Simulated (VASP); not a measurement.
Input of a VASP 6.6.1 run:

File POSCAR:

```
MoS2
1.0
    3.1834814278      0.0000000000      0.0000000000
   -1.5917407139      2.7569757890      0.0000000000
    0.0000000000      0.0000000000     25.1794945409
S Mo
2 1
Direct
    0.6666666667      0.3333333333      0.5798856930
    0.6666666667      0.3333333333      0.7040813958
    0.3333333333      0.6666666667      0.6425139700
```

File INCAR.step1:

```
SYSTEM = MoS2
PREC = Accurate
ENCUT = 440
ISMEAR = 0
SIGMA = 0.04
LREAL = .False.
LASPH = .True.
NELM = 120
LDIPOL = .True.
IDIPOL = 3
DIPOL = 0.5 0.5 0.642
NBANDS = 20
GGA = PE
ALGO = Normal
EDIFF = 1E-5
LWAVE = .True.
LCHARG = .False.
GGA_COMPAT = .False.
NELMDL = -8
```

Contents of INCAR.step2:

```
SYSTEM = MoS2
PREC = Accurate
ENCUT = 440
EDIFF = 1E-6
ISMEAR = 0
SIGMA = 0.04
LREAL = .False.
LASPH = .True.
NELM = 120
ALGO = Normal
ISIF = 2
LWAVE = .False.
LCHARG = .False.
LDIPOL = .True.
IDIPOL = 3
DIPOL = 0.5 0.5 0.642
METAGGA = R2SCAN
LMIXTAU = .True.
NBANDS = 20
ISTART = 1
GGA_COMPAT = .False.
```

The input KPOINTS:

```
Automatic mesh
0
Gamma
  12 12 1
  0 0 0
```

Potentials or basis: VASP PAW PBE potentials, release 64 (S, Mo_sv).

Launch:

```sh
$ cat potpaw_PBE.64/S/POTCAR potpaw_PBE.64/Mo_sv/POTCAR > POTCAR
$ cp INCAR.step1 INCAR
$ mpirun -np 1 vasp_std > vasp.out
$ cp INCAR.step2 INCAR
$ mpirun -np 1 vasp_std > vasp.out
```

(1) Predict the band gap on the k mesh.

(2) Predict the largest force.

## Answers

(1) 1.76 eV (least direct gap 1.79 eV).

(2) 0.414 eV/Å.

Caveat: the PAW data sets were made with another functional, which shifts forces and pressure a little.

The r2SCAN single point behind this (3 atoms in its input) took 4 min of wall time on one MPI rank of Intel Xeon Platinum 8375C (Ice Lake). The host was shared with other jobs.
